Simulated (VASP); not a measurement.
# Si8O15 (a cell with a defect) in VASP: notebook

Runs on Si8O15 (a cell with a defect). Level: PBE+D3(BJ). Tasks: single point.

All numbers are computed with VASP 6.6.1; they aren't measurements. Logs are shortened: lines on timing, memory, paths and dates and some standing lists are left out, and cuts for length are marked.

## (1) The cell of the first run

The cell holds a defect, 23 atoms: a = 6.758 Å, b = 6.082 Å, c = 6.500 Å, α = 64.87°, β = 54.57°, γ = 60.56°.

## (2) Single point, PBE+D3(BJ)

File INCAR:

```
SYSTEM = Si8O15
  PREC = Accurate
  ENCUT = 520
  EDIFF = 1E-6
  ISMEAR = 0
  SIGMA = 0.02
  LREAL = Auto
  LASPH = .True.
  NELM = 60
  ALGO = Normal
  ISIF = 2
  LWAVE = .False.
  LCHARG = .True.
  GGA = PE
  IVDW = 12
  LELF = .True.
  LVHAR = .True.
  NBANDS = 78
```

File KPOINTS:

```
Automatic mesh
0
Gamma
  2 2 2
  0 0 0
```

File POSCAR:

```
Si8O15
1.0
    0.0000000000      5.0462000000      4.4946000000
    4.0970000000      0.0000000000      4.4946000000
    4.0970000000      5.0462000000      0.0000000000
Si O
8 15
Direct
    0.2005854800      0.0515183780      0.9494830865
    0.2861926467      0.4482382259      0.0628157160
    0.8020802889      0.9494221807      0.0471313951
    0.2077059443      0.0450048642      0.4480922801
    0.7164717937      0.5403283665      0.4480355583
    0.7994505551      0.9522799660      0.5482560360
    0.3000487845      0.4543100016      0.5478791612
    0.6989894712      0.5483829313      0.9490783819
    0.3985867169      0.5190415481      0.2174851788
    0.2657034754      0.1570998886      0.6115532722
    0.3695167337      0.7137273815      0.5152030554
    0.4672281109      0.1126172591      0.1519167902
    0.0962538524      0.9932279702      0.2836302187
    0.2315366335      0.3473951958      0.8843372914
    0.1340303396      0.7880250158      0.9822456701
    0.9058127054      0.0185020278      0.7106370984
    0.7706038480      0.6513140090      0.1113193813
    0.8652165407      0.2150026112      0.0163369055
    0.9650116566      0.6153563405      0.6474105621
    0.5941238643      0.4819741200      0.7896819698
    0.7364602046      0.8463500566      0.3828315397
    0.6362843143      0.2840207184      0.4818794525
    0.5351823621      0.8859512205      0.8458300829
```

Potentials or basis: VASP PAW PBE potentials, release 64 (Si, O).

The run is started by

```bash
> cat potpaw_PBE.64/Si/POTCAR potpaw_PBE.64/O/POTCAR > POTCAR
> mpirun -np 1 vasp_std > vasp.out
```

OUTCAR:

```text
SYSTEM = Si8O15
   PREC = Accurate
   ENCUT = 520
   EDIFF = 1E-6
   ISMEAR = 0
   LREAL = Auto
   LASPH = .True.
   NELM = 60
   ISIF = 2
   GGA = PE
   IVDW = 12
 IVDW          = 12

 ion  position               nearest neighbor table
   1  0.201  0.052  0.949-  14 1.76  15 1.77  23 1.78  13 1.78  18 1.82  10 1.84   3 2.71   7 2.72

   2  0.286  0.448  0.063-  14 1.78  15 1.79   9 1.83  20 1.83  12 1.83   4 2.66   8 2.76   5 3.05

   3  0.802  0.949  0.047-  18 1.77  17 1.77  12 1.77  16 1.78  15 1.81  21 1.83   1 2.71   5 2.73

   4  0.208  0.045  0.448-  12 1.75  11 1.76  10 1.76  16 1.78  13 1.81   2 2.66   6 2.74
   5  0.716  0.540  0.448-  21 1.78  22 1.78  20 1.80  17 1.85  11 1.89   3 2.73   7 2.77   2 3.05

   6  0.799  0.952  0.548-  22 1.76  23 1.77  21 1.77  13 1.78  16 1.82  19 1.82   8 2.73   4 2.74

   7  0.300  0.454  0.548-  11 1.76   9 1.76  10 1.78  19 1.78  14 1.83  22 1.83   1 2.72   5 2.77

   8  0.699  0.548  0.949-  18 1.77   9 1.78  17 1.79  19 1.79  20 1.80  23 1.83   6 2.73   2 2.76

   9  0.399  0.519  0.217-   7 1.76   8 1.78   2 1.83
  10  0.266  0.157  0.612-   4 1.76   7 1.78   1 1.84
  11  0.370  0.714  0.515-   7 1.76   4 1.76   5 1.89
  12  0.467  0.113  0.152-   4 1.75   3 1.77   2 1.83
  13  0.096  0.993  0.284-   1 1.78   6 1.78   4 1.81
  14  0.232  0.347  0.884-   1 1.76   2 1.78   7 1.83
  15  0.134  0.788  0.982-   1 1.77   2 1.79   3 1.81
  16  0.906  0.019  0.711-   4 1.78   3 1.78   6 1.82
  17  0.771  0.651  0.111-   3 1.77   8 1.79   5 1.85
  18  0.865  0.215  0.016-   3 1.77   8 1.77   1 1.82
  19  0.965  0.615  0.647-   7 1.78   8 1.79   6 1.82
  20  0.594  0.482  0.790-   8 1.80   5 1.80   2 1.83
  21  0.736  0.846  0.383-   6 1.77   5 1.78   3 1.83
  22  0.636  0.284  0.482-   6 1.76   5 1.78   7 1.83
  23  0.535  0.886  0.846-   6 1.77   1 1.78   8 1.83

  LATTYP: Found a face centered orthorhombic cell.
 ALAT       =     8.1940000000
 B/A-ratio  =     1.0970466195
 C/A-ratio  =     1.2316817183

  Lattice vectors:

 A1 = (   0.0000000000,   5.0462000000,  -4.4946000000)
 A2 = (   4.0970000000,   5.0462000000,   0.0000000000)
 A3 = (   4.0970000000,   0.0000000000,  -4.4946000000)

Analysis of symmetry for initial positions (statically):
=====================================================================
 Subroutine PRICEL returns:
 Original cell was already a primitive cell.

 Routine SETGRP: Setting up the symmetry group for a
 face centered orthorhombic supercell.

 Subroutine GETGRP returns: Found  1 space group operations
 (whereof  1 operations were pure point group operations)
 out of a pool of  8 trial point group operations.

The static configuration has the point symmetry C_1 .

Analysis of symmetry for dynamics (positions and initial velocities):
=====================================================================
 Subroutine PRICEL returns:
 Original cell was already a primitive cell.

 Routine SETGRP: Setting up the symmetry group for a
 face centered orthorhombic supercell.

 Subroutine GETGRP returns: Found  1 space group operations
 (whereof  1 operations were pure point group operations)
 out of a pool of  8 trial point group operations.

The dynamic configuration has the point symmetry C_1 .

 Subroutine INISYM returns: Found  1 space group operations
 (whereof  1 operations are pure point group operations),
 and found     1 'primitive' translations

----------------------------------------------------------------------------------------

                                     Primitive cell

  volume of cell :     185.8453

  direct lattice vectors                    reciprocal lattice vectors
     0.000000000  5.046200000  4.494600000    -0.122040517  0.099084460  0.111244605
     4.097000000  0.000000000  4.494600000     0.122040517 -0.099084460  0.111244605
     4.097000000  5.046200000  0.000000000     0.122040517  0.099084460 -0.111244605

  length of vectors
     6.757630028  6.081680537  6.499964880     0.192579802  0.192579802  0.192579802

  position of ions in fractional coordinates (direct lattice)
     0.200585480  0.051518378  0.949483087
     0.286192647  0.448238226  0.062815716
     0.802080289  0.949422181  0.047131395
     0.207705944  0.045004864  0.448092280
     0.716471794  0.540328366  0.448035558
     0.799450555  0.952279966  0.548256036
[... 15 lines left out ...]
     0.636284314  0.284020718  0.481879453
     0.535182362  0.885951220  0.845830083

  ion indices of the primitive-cell ions
   primitive index   ion index
                 1           1
                 2           2
                 3           3
                 4           4
                 5           5
                 6           6
[... 15 lines left out ...]
                22          22
                23          23

----------------------------------------------------------------------------------------

 KPOINTS: Automatic mesh

Automatic generation of k-mesh.
 Grid dimensions read from file:
 generate k-points for:    2    2    2

 Generating k-lattice:

  Cartesian coordinates                     Fractional coordinates (reciprocal lattice)
    -0.061020259  0.049542230  0.055622302     0.500000000  0.000000000  0.000000000
     0.061020259 -0.049542230  0.055622302     0.000000000  0.500000000  0.000000000
     0.061020259  0.049542230 -0.055622302     0.000000000  0.000000000  0.500000000

  Length of vectors
     0.096289901  0.096289901  0.096289901

  Shift w.r.t. Gamma in fractional coordinates (k-lattice)
     0.000000000  0.000000000  0.000000000

 Subroutine IBZKPT returns following result:
 ===========================================

 Found      8 irreducible k-points:

 Following reciprocal coordinates:
            Coordinates               Weight
  0.000000  0.000000  0.000000      1.000000
  0.500000  0.000000  0.000000      1.000000
  0.500000  0.500000  0.500000      1.000000
  0.000000  0.500000  0.000000      1.000000
  0.000000  0.000000  0.500000      1.000000
  0.500000  0.500000  0.000000      1.000000
  0.500000  0.000000  0.500000      1.000000
  0.000000  0.500000  0.500000      1.000000
   k-points           NKPTS =      8   k-points in BZ     NKDIM =      8   number of bands    NBANDS=     78
   number of dos      NEDOS =    301   number of ions     NIONS =     23
   total plane-waves  NPLWV = 115200
   dimension x,y,z NGX =    50 NGY =   48 NGZ =   48
   dimension x,y,z NGXF=   100 NGYF=   96 NGZF=   96
   ions per type =               8  15
   NGX,Y,Z   is equivalent  to a cutoff of  12.30, 13.12, 12.28 a.u.
   NGXF,Y,Z  is equivalent  to a cutoff of  24.60, 26.24, 24.55 a.u.
 SYSTEM =  Si8O15
   PREC   = accura    normal or accurate (medium, high low for compatibility)
   ISTART =      0    job   : 0-new  1-cont  2-samecut
   ICHARG =      2    charge: 1-file 2-atom 10-const
   ISPIN  =      1    spin polarized calculation?
   LNONCOLLINEAR =      F non collinear calculations
   LSORBIT =      F    spin-orbit coupling
   LASPH  =      T    aspherical Exc in radial PAW
   ENCUT  =  520.0 eV  38.22 Ry    6.18 a.u.  12.56 11.31 12.09*2*pi/ulx,y,z
   NELM   =     60;   NELMIN=  2; NELMDL= -5     # of ELM steps
   EDIFF  = 0.1E-05   stopping-criterion for ELM
   LREAL  =      T    real-space projection
   EDIFFG = 0.1E-04   stopping-criterion for IOM
   NSW    =      0    number of steps for IOM
   IBRION =     -1    ionic relax: 0-MD 1-quasi-New 2-CG
   NFREE  =      0    steps in history (QN), initial steepest desc. (CG)
   ISIF   =      2    stress and relaxation
   ISYM   =      2    0-nonsym 1-usesym 2-fastsym
   POTIM  = 0.5000    time-step for ionic-motion
   TEBEG  =    0.0;   TEEND  =   0.0 temperature during run
   PSTRESS=    0.0 pullay stress
   NELECT =     122.0000    total number of electrons
   NUPDOWN=      -1.0000    fix difference up-down
   EMIN   =  10.00;   EMAX   =-10.00  energy-range for DOS
   EFERMI =   0.00;   METHOD = LEGACY
   ISMEAR =     0;   SIGMA  =   0.02  broadening in eV -4-tet -1-fermi 0-gaus
   EFERMI_NEDOS =   21; number of points for ismear=-14 and -15
   IALGO  =     38    algorithm
   IMIX   =      4    mixing-type and parameters
     AMIX     =   0.40;   BMIX     =  1.00
     AMIX_MAG =   1.60;   BMIX_MAG =  1.00
  volume/ion in A,a.u.               =       8.08        54.53
  Fermi-wavevector in a.u.,A,eV,Ry     =   1.422801  2.688705 27.543142  2.024364
  Thomas-Fermi vector in A             =   2.543467
   LORBIT       =      0    0 simple, 1 ext, 2 COOP (PROOUT), +10 PAW based schemes
   GGA     = PE    functional components
   LHFCALC =     F    Hartree Fock is set to
   AEXX    =    0.0000 exact exchange contribution
   IVDW    =    12    specifies the selected vdW correction
   LEPSILON=     F    determine dielectric tensor
   LRPA    =     F    only Hartree local field effects (RPA)
 non-spin polarized calculation
 Gauss-broadening in eV      SIGMA  =   0.02
  energy-cutoff  :      520.00
  volume of cell :      185.85
 maximum number of plane-waves:      5022
   NGX = 25   NGY = 23   NGZ = 25

 number of electron     122.0000002 magnetization

 Free energy of the ion-electron system (eV)
  ---------------------------------------------------
  ext. energy  EPLUGINS =         0.00000000
  ---------------------------------------------------
  free energy    TOTEN  =      -172.71974359 eV

  energy without entropy =     -172.71974359  energy(sigma->0) =     -172.71974359

 E-fermi :   9.2176     XC(G=0): -12.1509

 val. band max:        9.0966548055   @ k =   0.5000   0.0000   0.5000
 cond. band min:      12.2214160011   @ k =   0.5000   0.0000   0.0000
 fundamental gap:      3.1247611956
 Fermi energy:         9.2176446015

 k-point     1 :       0.0000    0.0000    0.0000
  band No.  band energies     occupation
      1     -14.2843      2.00000
      2     -11.9746      2.00000
      3     -11.9656      2.00000
      4     -11.9145      2.00000
      5     -11.7627      2.00000
      6     -11.5831      2.00000
[... 65 lines left out ...]
     72      17.8636      0.00000
     73      18.0106      0.00000
[... 530 lines left out ...]
     72      17.8687      0.00000
     73      18.0087      0.00000
 [bands above 73 left out]

------------------------ aborting loop because EDIFF is reached ----------------------------------------

 Edisp (eV)   -5.49293

 E8    (eV) :    -1.9027

  FORCE on cell =-STRESS in cart. coord.  units (eV):
  Direction    XX          YY          ZZ          XY          YZ          ZX
  --------------------------------------------------------------------------------------
  -------------------------------------------------------------------------------------
  Total      -2.52402    -0.72463    -2.08348     0.07362    -1.04486     0.76536
  in kB     -21.75964    -6.24707   -17.96178     0.63470    -9.00774     6.59820
  external pressure =      -15.32 kB  Pullay stress =        0.00 kB

 VOLUME and BASIS-vectors are now :
 -----------------------------------------------------------------------------
  energy-cutoff  :      520.00
  volume of cell :      185.85
      direct lattice vectors                 reciprocal lattice vectors
     0.000000000  5.046200000  4.494600000    -0.122040517  0.099084460  0.111244605
     4.097000000  0.000000000  4.494600000     0.122040517 -0.099084460  0.111244605
     4.097000000  5.046200000  0.000000000     0.122040517  0.099084460 -0.111244605

 POSITION                                       TOTAL-FORCE (eV/Angst)
 -----------------------------------------------------------------------------------
      4.10110      5.80348      1.13311        -0.003108      0.034541     -0.003855
      2.09379      1.76117      3.30097        -0.007106     -0.030656      0.003126
      4.08288      4.28529      7.87230         0.001913     -0.029063     -0.001387
      2.02022      3.30929      1.13583         0.002645      0.016879      0.004393
      4.04933      5.87634      5.64881        -0.009570      0.037128     -0.002745
      6.14770      6.80080      7.87333         0.000513     -0.034857     -0.000830
[... 15 lines left out ...]
      3.13789      5.64248      4.13640        -0.006799     -0.000141     -0.007029
      7.09511      6.96886      6.38743         0.002816     -0.004017     -0.005624
 -----------------------------------------------------------------------------------
    total drift:                                0.000010      0.009635     -0.005802

  FREE ENERGIE OF THE ION-ELECTRON SYSTEM (eV)
  ---------------------------------------------------
  free  energy   TOTEN  =      -178.2126711186 eV

  energy  without entropy=     -178.2126711186  energy(sigma->0) =     -178.21267112
```

Run time: 6.2 min. Hardware: 1 thread of Intel Xeon Platinum 8259CL at 2.50GHz (Skylake/Cascade Lake), shared host; peak memory 0.35 GiB.

What came out:

* Free energy: -178.2127 eV
* Pressure: -1.5 GPa
* Largest force: 0.038 eV/Å
* Band gap on the k mesh: 3.12 eV
* Dispersion energy per atom: -0.239 eV

Forces on the atoms (eV/Å):
```
Si  -0.003  0.035 -0.004
Si  -0.007 -0.031  0.003
Si   0.002 -0.029 -0.001
Si   0.003  0.017  0.004
Si  -0.010  0.037 -0.003
Si   0.001 -0.035 -0.001
Si   0.005 -0.018  0.007
Si   0.002  0.031 -0.002
O    0.002  0.002 -0.012
O    0.000 -0.010 -0.007
O    0.000 -0.005  0.003
O    0.005 -0.005  0.001
O    0.005  0.002  0.012
O    0.008  0.007  0.010
O   -0.003  0.012 -0.013
O    0.003  0.000 -0.004
O   -0.009 -0.001 -0.008
O    0.002 -0.007  0.005
O   -0.002  0.003  0.003
O    0.000 -0.006  0.002
O    0.001  0.006  0.016
O   -0.007  0.000 -0.007
O    0.003 -0.004 -0.006
```

Stress tensor (GPa, compression positive):
```
-2.18  0.06  0.66
 0.06 -0.62 -0.90
 0.66 -0.90 -1.80
```

Levels at points of the mesh, in eV from the valence-band top:
```
           k point  band 57  band 58  band 59  band 60  band 61  band 62  band 63  band 64  band 65  band 66
(0.00, 0.00, 0.00)    -2.46    -2.01    -2.00    -1.76    -0.71     3.57     4.55     4.80     6.17     6.66
(0.50, 0.00, 0.00)    -2.21    -2.14    -2.08    -1.95    -0.07     3.12     4.74     5.77     6.06     6.48
(0.50, 0.50, 0.50)    -2.33    -2.13    -2.00    -1.98    -0.21     3.70     4.21     5.72     5.99     6.87
(0.00, 0.50, 0.00)    -2.29    -2.10    -1.99    -1.95    -0.12     3.50     4.36     5.82     6.25     6.78
(0.00, 0.00, 0.50)    -2.26    -2.14    -2.06    -1.97    -0.21     3.41     4.25     5.97     6.14     6.41
(0.50, 0.50, 0.00)    -2.27    -2.07    -2.04    -1.95    -0.29     3.49     4.61     6.41     6.44     6.55
(0.50, 0.00, 0.50)    -2.36    -2.33    -2.02    -1.80     0.00     3.39     4.31     5.89     5.99     6.07
(0.00, 0.50, 0.50)    -2.18    -2.13    -1.99    -1.91    -0.16     3.39     4.54     6.30     6.46     6.70
```

Caveat: the k points lie up to 0.61 Å⁻¹ apart.

## (3) Single point, PBE+D3(BJ)

File INCAR:

```
PREC = Accurate
ENCUT = 520
EDIFF = 1E-6
ISMEAR = 0
SIGMA = 0.02
LREAL = Auto
LASPH = True
NELM = 80
ALGO = Normal
ISIF = 2
LWAVE = False
LCHARG = True
GGA = PE
IVDW = 12
LELF = True
LVHAR = True
NBANDS = 78
```

File KPOINTS:

```
regular mesh
0
Gamma
  2 2 2
```

File POSCAR:

```
Si8O15
1.0
    0.0000000000      5.0462000000      4.4946000000
    4.0970000000      0.0000000000      4.4946000000
    4.0970000000      5.0462000000      0.0000000000
Si O
8 15
Direct
    0.2011838229      0.0558268121      0.9563723580
    0.2886780647      0.4736687515      0.0369907554
    0.7979271378      0.9525311899      0.0535918269
    0.1983320145      0.0226095598      0.4785949801
    0.7405319372      0.5249390725      0.4379152112
    0.7961173218      0.9502289604      0.5447290577
    0.3055530655      0.4473635455      0.5398910310
    0.7017399994      0.5504797754      0.9488319161
    0.4029555773      0.5275089801      0.2119962676
    0.2634366869      0.1474007625      0.6244044609
    0.3734076931      0.7071916928      0.5152291029
    0.3642399069      0.1771132725      0.2000575843
    0.0912953818      0.9810865877      0.2907237613
    0.2315358709      0.3557829116      0.8764067394
    0.1303584797      0.7960416449      0.9802556458
    0.8976623699      0.0173741184      0.7186861696
    0.7681808411      0.6613388047      0.1057868970
    0.8632426081      0.2182789956      0.0186148292
    0.9653483952      0.6131344509      0.6441274480
    0.5946102332      0.4814517078      0.7912405060
    0.7239424711      0.8570865415      0.3815329362
    0.6341170886      0.2790504902      0.4802109206
    0.5354730908      0.8889166213      0.8499242379
```

Potentials or basis: VASP PAW PBE potentials, release 64 (Si, O).

The run is started by

```bash
> cat potpaw_PBE.64/Si/POTCAR potpaw_PBE.64/O/POTCAR > POTCAR
> mpirun -np 1 vasp_std > vasp.out
```

Run time: 7.2 min. Hardware: 1 thread of Intel Xeon Platinum 8259CL at 2.50GHz (Skylake/Cascade Lake), shared host; peak memory 0.35 GiB.

The run converged. Its results:

```yaml
Free_energy: -176.4763 eV
Pressure: 4.7 GPa
Largest_force: 4.525 eV/Å
Band_gap_on_the_k_mesh: 2.42 eV
Dispersion_energy_per_atom: -0.239 eV
```

Forces in eV/Å, atoms in the order of the input:
```
Si   0.019 -0.073  0.018
Si   0.542  0.212 -0.805
Si  -0.218  0.312  0.101
Si   0.192 -0.347  0.090
Si  -0.377  0.616  0.258
Si   0.125 -0.184 -0.088
Si   0.306  0.008  0.167
Si   0.056 -0.325 -0.144
O    0.253 -0.191 -0.228
O    0.215 -0.312  0.018
O    0.193 -0.162 -0.035
O   -3.623  2.382  1.296
O    0.430 -0.095  0.170
O    0.236 -0.040 -0.247
O    0.114 -0.037  0.122
O    0.344  0.001 -0.233
O    0.395 -0.531  0.076
O    0.108 -0.254 -0.295
O    0.178 -0.146 -0.006
O    0.238 -0.110 -0.221
O    0.118 -0.424  0.084
O    0.120 -0.074 -0.037
O    0.038 -0.226 -0.059
```

Stress tensor (GPa, compression positive):
```
 2.66 -0.21  0.58
-0.21  5.81 -2.26
 0.58 -2.26  5.64
```

Levels at points of the mesh, in eV from the valence-band top:
| k point | band 57 | band 58 | band 59 | band 60 | band 61 | band 62 | band 63 | band 64 | band 65 | band 66 |
| --- | --- | --- | --- | --- | --- | --- | --- | --- | --- | --- |
| (0.00, 0.00, 0.00) | -3.42 | -3.08 | -2.83 | -2.58 | -0.76 | 2.62 | 3.49 | 4.29 | 5.21 | 5.35 |
| (0.50, 0.00, 0.00) | -3.15 | -3.05 | -3.01 | -2.72 | -0.10 | 2.49 | 3.50 | 4.55 | 5.13 | 5.68 |
| (0.50, 0.50, 0.50) | -3.21 | -3.12 | -2.97 | -2.81 | -0.29 | 2.96 | 3.55 | 4.78 | 4.92 | 5.59 |
| (0.00, 0.50, 0.00) | -3.19 | -3.01 | -2.93 | -2.79 | 0.00 | 2.58 | 3.59 | 4.96 | 5.09 | 5.64 |
| (0.00, 0.00, 0.50) | -3.35 | -3.10 | -3.02 | -2.70 | -0.31 | 2.74 | 3.41 | 4.58 | 5.11 | 5.32 |
| (0.50, 0.50, 0.00) | -3.21 | -3.10 | -2.95 | -2.83 | -0.29 | 2.97 | 3.62 | 4.76 | 5.39 | 5.84 |
| (0.50, 0.00, 0.50) | -3.30 | -3.19 | -2.81 | -2.73 | -0.04 | 2.42 | 3.69 | 4.81 | 4.96 | 5.09 |
| (0.00, 0.50, 0.50) | -3.23 | -2.94 | -2.89 | -2.77 | -0.05 | 2.78 | 3.58 | 4.87 | 5.68 | 5.74 |

Caveat: the k points lie up to 0.61 Å⁻¹ apart.
